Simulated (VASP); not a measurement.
# SiGe3 (R3m) in VASP: notebook, part 2 of 2

VASP 6.6.1. The steps go on from the part before.

## Step 3: Single point, PBE

This run uses another cell than the first one, of 22.04 Å³/atom.

The input, INCAR:

```
SYSTEM = SiGe3
PREC = Accurate
ENCUT = 520
EDIFF = 1E-6
ISMEAR = 0
SIGMA = 0.01
LREAL = .False.
LASPH = .True.
NELM = 60
ALGO = Normal
ISIF = 2
LWAVE = .False.
LCHARG = .False.
GGA = PE
NBANDS = 31
```

The input, KPOINTS:

```
Automatic mesh
0
Gamma
  8 8 8
  0 0 0
```

The input, POSCAR:

```
SiGe3
1.0
    1.9838896618      1.1453992303      6.4671925845
   -1.9838896618      1.1453992303      6.4671925845
    0.0000000000     -2.2907984605      6.4671925845
Si Ge
1 3
Direct
    1.0000856422      0.0000856422      0.0000856422
    0.5000462098      0.5000462098      0.5000462098
    0.3734068851      0.3734068851      0.3734068851
    0.8764612630      0.8764612630      0.8764612630
```

Potentials or basis: VASP PAW PBE potentials, release 64 (Si, Ge_d).

Started as:

```console
$ cat potpaw_PBE.64/Si/POTCAR potpaw_PBE.64/Ge_d/POTCAR > POTCAR
$ mpirun -np 1 vasp_std > vasp.out
```

OUTCAR:

```text
SYSTEM = SiGe3
   PREC = Accurate
   ENCUT = 520
   EDIFF = 1E-6
   ISMEAR = 0
   LREAL = .False.
   LASPH = .True.
   NELM = 60
   ISIF = 2
   GGA = PE

 ion  position               nearest neighbor table
   1  0.000  0.000  0.000-   4 2.40   3 2.42   3 2.42   3 2.42
   2  0.500  0.500  0.500-   4 2.44   4 2.44   4 2.44   3 2.46
   3  0.373  0.373  0.373-   1 2.42   1 2.42   1 2.42   2 2.46
   4  0.876  0.876  0.876-   1 2.40   2 2.44   2 2.44   2 2.44

  LATTYP: Found a trigonal (rhomboedric) cell.
 ALAT       =     6.8609283273
 COS(alpha) =     0.8327757491

  Lattice vectors:

 A1 = (   1.9838896618,   1.1453992303,   6.4671925845)
 A2 = (  -1.9838896618,   1.1453992303,   6.4671925845)
 A3 = (   0.0000000000,  -2.2907984605,   6.4671925845)

Analysis of symmetry for initial positions (statically):
=====================================================================
 Subroutine PRICEL returns:
 Original cell was already a primitive cell.

 Routine SETGRP: Setting up the symmetry group for a
 trigonal (rhombohedral) supercell.

 Subroutine GETGRP returns: Found  6 space group operations
 (whereof  6 operations were pure point group operations)
 out of a pool of 12 trial point group operations.

The static configuration has the point symmetry C_3v.

Analysis of symmetry for dynamics (positions and initial velocities):
=====================================================================
 Subroutine PRICEL returns:
 Original cell was already a primitive cell.

 Routine SETGRP: Setting up the symmetry group for a
 trigonal (rhombohedral) supercell.

 Subroutine GETGRP returns: Found  6 space group operations
 (whereof  6 operations were pure point group operations)
 out of a pool of 12 trial point group operations.

The dynamic configuration has the point symmetry C_3v.

 Subroutine INISYM returns: Found  6 space group operations
 (whereof  6 operations are pure point group operations),
 and found     1 'primitive' translations

----------------------------------------------------------------------------------------

                                     Primitive cell

  volume of cell :      88.1742

  direct lattice vectors                    reciprocal lattice vectors
     1.983889662  1.145399230  6.467192585     0.252030145  0.145509672  0.051542200
    -1.983889662  1.145399230  6.467192585    -0.252030145  0.145509672  0.051542200
     0.000000000 -2.290798461  6.467192585     0.000000000 -0.291019345  0.051542200

  length of vectors
     6.860928327  6.860928327  6.860928327     0.295548401  0.295548401  0.295548401

  position of ions in fractional coordinates (direct lattice)
     0.000085642  0.000085642  0.000085642
     0.500046210  0.500046210  0.500046210
     0.373406885  0.373406885  0.373406885
     0.876461263  0.876461263  0.876461263

  ion indices of the primitive-cell ions
   primitive index   ion index
                 1           1
                 2           2
                 3           3
                 4           4

----------------------------------------------------------------------------------------

 KPOINTS: Automatic mesh

Automatic generation of k-mesh.
 Grid dimensions read from file:
 generate k-points for:    8    8    8

 Generating k-lattice:

  Cartesian coordinates                     Fractional coordinates (reciprocal lattice)
     0.031503768  0.018188709  0.006442775     0.125000000  0.000000000  0.000000000
    -0.031503768  0.018188709  0.006442775     0.000000000  0.125000000  0.000000000
     0.000000000 -0.036377418  0.006442775     0.000000000  0.000000000  0.125000000

  Length of vectors
     0.036943550  0.036943550  0.036943550

  Shift w.r.t. Gamma in fractional coordinates (k-lattice)
     0.000000000  0.000000000  0.000000000

 Subroutine IBZKPT returns following result:
 ===========================================

 Found     65 irreducible k-points:

 Following reciprocal coordinates:
            Coordinates               Weight
  0.000000  0.000000  0.000000      1.000000
  0.125000 -0.000000  0.000000      6.000000
  0.250000 -0.000000  0.000000      6.000000
  0.375000 -0.000000 -0.000000      6.000000
  0.500000 -0.000000  0.000000      3.000000
  0.125000  0.125000  0.000000      6.000000
[... 16 lines left out ...]
  0.250000  0.125000  0.125000      6.000000
  0.375000  0.125000  0.125000      6.000000
 [... further k-points ...]
   k-points           NKPTS =     65   k-points in BZ     NKDIM =     65   number of bands    NBANDS=     31
   number of dos      NEDOS =    301   number of ions     NIONS =      4
   total plane-waves  NPLWV = 157464
   dimension x,y,z NGX =    54 NGY =   54 NGZ =   54
   dimension x,y,z NGXF=   108 NGYF=  108 NGZF=  108
   ions per type =               1   3
   NGX,Y,Z   is equivalent  to a cutoff of  13.08, 13.08, 13.08 a.u.
   NGXF,Y,Z  is equivalent  to a cutoff of  26.17, 26.17, 26.17 a.u.
 SYSTEM =  SiGe3
   PREC   = accura    normal or accurate (medium, high low for compatibility)
   ISTART =      0    job   : 0-new  1-cont  2-samecut
   ICHARG =      2    charge: 1-file 2-atom 10-const
   ISPIN  =      1    spin polarized calculation?
   LNONCOLLINEAR =      F non collinear calculations
   LSORBIT =      F    spin-orbit coupling
   LASPH  =      T    aspherical Exc in radial PAW
   ENCUT  =  520.0 eV  38.22 Ry    6.18 a.u.  12.76 12.76 12.76*2*pi/ulx,y,z
   NELM   =     60;   NELMIN=  2; NELMDL= -5     # of ELM steps
   EDIFF  = 0.1E-05   stopping-criterion for ELM
   LREAL  =      F    real-space projection
   EDIFFG = 0.1E-04   stopping-criterion for IOM
   NSW    =      0    number of steps for IOM
   IBRION =     -1    ionic relax: 0-MD 1-quasi-New 2-CG
   NFREE  =      0    steps in history (QN), initial steepest desc. (CG)
   ISIF   =      2    stress and relaxation
   ISYM   =      2    0-nonsym 1-usesym 2-fastsym
   POTIM  = 0.5000    time-step for ionic-motion
   TEBEG  =    0.0;   TEEND  =   0.0 temperature during run
   PSTRESS=    0.0 pullay stress
   NELECT =      46.0000    total number of electrons
   NUPDOWN=      -1.0000    fix difference up-down
   EMIN   =  10.00;   EMAX   =-10.00  energy-range for DOS
   EFERMI =   0.00;   METHOD = LEGACY
   ISMEAR =     0;   SIGMA  =   0.01  broadening in eV -4-tet -1-fermi 0-gaus
   EFERMI_NEDOS =   21; number of points for ismear=-14 and -15
   IALGO  =     38    algorithm
   IMIX   =      4    mixing-type and parameters
     AMIX     =   0.40;   BMIX     =  1.00
     AMIX_MAG =   1.60;   BMIX_MAG =  1.00
  volume/ion in A,a.u.               =      22.04       148.76
  Fermi-wavevector in a.u.,A,eV,Ry     =   1.317893  2.490457 23.631185  1.736843
  Thomas-Fermi vector in A             =   2.447902
   LORBIT       =      0    0 simple, 1 ext, 2 COOP (PROOUT), +10 PAW based schemes
   GGA     = PE    functional components
   LHFCALC =     F    Hartree Fock is set to
   AEXX    =    0.0000 exact exchange contribution
   IVDW    =     0    specifies the selected vdW correction
   LEPSILON=     F    determine dielectric tensor
   LRPA    =     F    only Hartree local field effects (RPA)
 non-spin polarized calculation
 Gauss-broadening in eV      SIGMA  =   0.01
  energy-cutoff  :      520.00
  volume of cell :       88.17
 maximum number of plane-waves:      2425
 NGX is ok and might be reduce to    54
   NGX = 25   NGY = 25   NGZ = 25

 number of electron      45.9999997 magnetization

 Free energy of the ion-electron system (eV)
  ---------------------------------------------------
  ext. energy  EPLUGINS =         0.00000000
  ---------------------------------------------------
  free energy    TOTEN  =       -18.87736521 eV

  energy without entropy =      -18.87736521  energy(sigma->0) =      -18.87736521

 E-fermi :   5.2707     XC(G=0):  -9.7983

 val. band max:        5.1725583992   @ k =   0.0000   0.0000   0.0000
 cond. band min:       5.5588174219   @ k =   0.5000   0.5000   0.0000
 fundamental gap:      0.3862590227
 Fermi energy:         5.2707188449

 k-point     1 :       0.0000    0.0000    0.0000
  band No.  band energies     occupation
      1     -19.5128      2.00000
      2     -19.5128      2.00000
      3     -19.5040      2.00000
      4     -19.4444      2.00000
      5     -19.4444      2.00000
      6     -19.3786      2.00000
[... 805 lines left out ...]
     30      10.5917      0.00000
     31      11.5534      0.00000

 [... further k-points ...]

------------------------ aborting loop because EDIFF is reached ----------------------------------------

  FORCE on cell =-STRESS in cart. coord.  units (eV):
  Direction    XX          YY          ZZ          XY          YZ          ZX
  --------------------------------------------------------------------------------------
  -------------------------------------------------------------------------------------
  Total        1.3876016      1.3876016      1.4764668      0.0000000      0.0000000      0.0000000
  in kB       25.2135454     25.2135454     26.8282794      0.0000000      0.0000000      0.0000000
  external PRESSURE =      25.7517900 kB  Pullay stress =       0.0000000 kB

 VOLUME and BASIS-vectors are now :
 -----------------------------------------------------------------------------
  energy-cutoff  :      520.00
  volume of cell :       88.17
      direct lattice vectors                 reciprocal lattice vectors
     1.983889662  1.145399230  6.467192585     0.252030145  0.145509672  0.051542200
    -1.983889662  1.145399230  6.467192585    -0.252030145  0.145509672  0.051542200
     0.000000000 -2.290798461  6.467192585     0.000000000 -0.291019345  0.051542200

 POSITION                                       TOTAL-FORCE (eV/Angst)
 -----------------------------------------------------------------------------------
      0.00000      0.00000      0.00166         0.000000     -0.000000     -0.001616
      0.00000      0.00000      9.70169         0.000000     -0.000000     -0.011452
      0.00000      0.00000      7.24468         0.000000     -0.000000     -0.051938
      0.00000      0.00000     17.00473         0.000000      0.000000      0.065005
 -----------------------------------------------------------------------------------
    total drift:                               -0.000000      0.000000      0.000213

  FREE ENERGIE OF THE ION-ELECTRON SYSTEM (eV)
  ---------------------------------------------------
  free  energy   TOTEN  =       -18.8773652069 eV

  energy  without entropy=      -18.8773652069  energy(sigma->0) =      -18.87736521
```

stdout:

```text
POSCAR found type information on POSCAR SiGe
 POSCAR found :  2 types and       4 ions
 scaLAPACK will be used
 LDA part: xc-table for (Slater+PW92), standard interpolation
 POSCAR, INCAR and KPOINTS ok, starting setup
 FFT: planning ... GRIDC
 FFT: planning ... GRID_SOFT
 FFT: planning ... GRID
 WAVECAR not read
 entering main loop
```

It took 3.9 min on 1 thread of AMD EPYC 9R45 (Zen 5), shared host; peak memory 0.44 GiB.

Results:

| Item | Value |
| --- | --- |
| Free energy | -18.8774 eV |
| Pressure | 2.6 GPa |
| Largest force | 0.065 eV/Å |
| Band gap on the k mesh | 0.39 eV (least direct gap 0.39 eV) |

Forces in eV/Å, atoms in the order of the input:
```
Si   0.000  0.000 -0.002
Ge   0.000  0.000 -0.011
Ge   0.000  0.000 -0.052
Ge   0.000  0.000  0.065
```

Stress tensor (GPa, compression positive):
```
2.52 0.00 0.00
0.00 2.52 0.00
0.00 0.00 2.68
```

Levels at points of the mesh, in eV from the valence-band top:
| k point | band 20 | band 21 | band 22 | band 23 | band 24 | band 25 | band 26 | band 27 |
| --- | --- | --- | --- | --- | --- | --- | --- | --- |
| (0.00, 0.00, 0.00) | -1.41 | -0.04 | 0.00 | 0.00 | 0.39 | 0.88 | 2.48 | 2.48 |
| (0.50, 0.00, 0.00) | -3.72 | -3.65 | -2.49 | -2.26 | 1.25 | 1.63 | 4.25 | 4.44 |
| (0.50, 0.50, 0.00) | -3.05 | -3.03 | -1.37 | -1.36 | 0.39 | 0.69 | 0.91 | 3.62 |
| (0.50, 0.50, 0.50) | -1.06 | -1.06 | -0.71 | -0.71 | 0.94 | 1.03 | 3.33 | 3.33 |

A k mesh can miss the band edges.

## Step 4: Single point, r2SCAN

This run uses another cell than the first one, of 22.04 Å³/atom.

POSCAR is that of step 3.

The input, INCAR.step1:

```
SYSTEM = SiGe3
PREC = Accurate
ENCUT = 520
ISMEAR = 0
SIGMA = 0.01
LREAL = .False.
LASPH = .True.
NELM = 100
NBANDS = 31
GGA = PE
ALGO = Normal
EDIFF = 1E-4
LWAVE = .True.
LCHARG = .False.
```

The input, INCAR.step2:

```
SYSTEM = SiGe3
PREC = Accurate
ENCUT = 520
EDIFF = 1E-6
ISMEAR = 0
SIGMA = 0.01
LREAL = .False.
LASPH = .True.
NELM = 100
ALGO = Normal
ISIF = 2
LWAVE = .False.
LCHARG = .False.
METAGGA = R2SCAN
LMIXTAU = .True.
NBANDS = 31
ISTART = 1
```

KPOINTS is that of step 3.

Potentials or basis: VASP PAW PBE potentials, release 64 (Si, Ge_d).

Started as:

```console
$ cat potpaw_PBE.64/Si/POTCAR potpaw_PBE.64/Ge_d/POTCAR > POTCAR
$ cp INCAR.step1 INCAR
$ mpirun -np 1 vasp_std > vasp.out
$ cp INCAR.step2 INCAR
$ mpirun -np 1 vasp_std > vasp.out
```

OUTCAR:

```text
SYSTEM = SiGe3
   PREC = Accurate
   ENCUT = 520
   EDIFF = 1E-6
   ISMEAR = 0
   LREAL = .False.
   LASPH = .True.
   NELM = 100
   ISIF = 2
   METAGGA = R2SCAN
   ISTART = 1

 ion  position               nearest neighbor table
   1  0.000  0.000  0.000-   4 2.40   3 2.42   3 2.42   3 2.42
   2  0.500  0.500  0.500-   4 2.44   4 2.44   4 2.44   3 2.46
   3  0.373  0.373  0.373-   1 2.42   1 2.42   1 2.42   2 2.46
   4  0.876  0.876  0.876-   1 2.40   2 2.44   2 2.44   2 2.44
[... 1016 lines left out ...]

  FORCE on cell =-STRESS in cart. coord.  units (eV):
  Direction    XX          YY          ZZ          XY          YZ          ZX
  --------------------------------------------------------------------------------------
  -------------------------------------------------------------------------------------
  Total       -0.0061814     -0.0061814      0.0953435     -0.0000000      0.0000000      0.0000000
  in kB       -0.1123202     -0.1123202      1.7324480     -0.0000000      0.0000000      0.0000000
  external PRESSURE =       0.5026025 kB  Pullay stress =       0.0000000 kB

 VOLUME and BASIS-vectors are now :
 -----------------------------------------------------------------------------
  energy-cutoff  :      520.00
  volume of cell :       88.17
      direct lattice vectors                 reciprocal lattice vectors
     1.983889662  1.145399230  6.467192585     0.252030145  0.145509672  0.051542200
    -1.983889662  1.145399230  6.467192585    -0.252030145  0.145509672  0.051542200
     0.000000000 -2.290798461  6.467192585     0.000000000 -0.291019345  0.051542200

 POSITION                                       TOTAL-FORCE (eV/Angst)
 -----------------------------------------------------------------------------------
      0.00000      0.00000      0.00166         0.000000     -0.000000     -0.006137
      0.00000      0.00000      9.70169         0.000000     -0.000000     -0.004771
      0.00000      0.00000      7.24468         0.000000     -0.000000     -0.002518
      0.00000      0.00000     17.00473         0.000000      0.000000      0.013426
 -----------------------------------------------------------------------------------
    total drift:                               -0.000000      0.000000     -0.003056

  FREE ENERGIE OF THE ION-ELECTRON SYSTEM (eV)
  ---------------------------------------------------
  free  energy   TOTEN  =       -50.3417813601 eV

  energy  without entropy=      -50.3417813601  energy(sigma->0) =      -50.34178136
```

It took 17 min on 1 thread of AMD EPYC 9R45 (Zen 5), shared host; peak memory 0.47 GiB.

What came out:

```
Free energy            : -50.3418 eV
Pressure               : 0.1 GPa
Largest force          : 0.013 eV/Å
Band gap on the k mesh : 0.64 eV (least direct gap 0.67 eV)
```

Forces on the atoms (eV/Å):
```
Si   0.000  0.000 -0.006
Ge   0.000  0.000 -0.005
Ge   0.000  0.000 -0.003
Ge   0.000  0.000  0.013
```

Caveat: the PAW data sets were made with another functional, which shifts forces and pressure a little. A k mesh can miss the band edges.

## Step 5: The runs side by side

| level | cell | k mesh | gap on the mesh (eV) | pressure (GPa) | largest force (eV/Å) |
| --- | --- | --- | --- | --- | --- |
| r2SCAN | a = 6.995 Å, angles 33.6°, 4 atoms | 6 × 6 × 6 | 0.38 | -4.0 | 0.03 |
| PBE | a = 6.861 Å, angles 33.6°, 4 atoms | 8 × 8 × 8 | 0.39 | 2.6 | 0.07 |
| r2SCAN | a = 6.861 Å, angles 33.6°, 4 atoms | 8 × 8 × 8 | 0.64 | 0.1 | 0.01 |

Alike in all rows: task single point; potentials or basis VASP PAW PBE potentials, release 64 (Si, Ge_d); no spin polarisation; cutoff (eV) 520; smearing gaussian 0.01 eV.

Caveats: the PAW data sets were made with another functional, which shifts forces and pressure a little (at least some runs); the cell stands under tension (at least some runs).

Absolute energies hang on the potentials; compare differences alone.
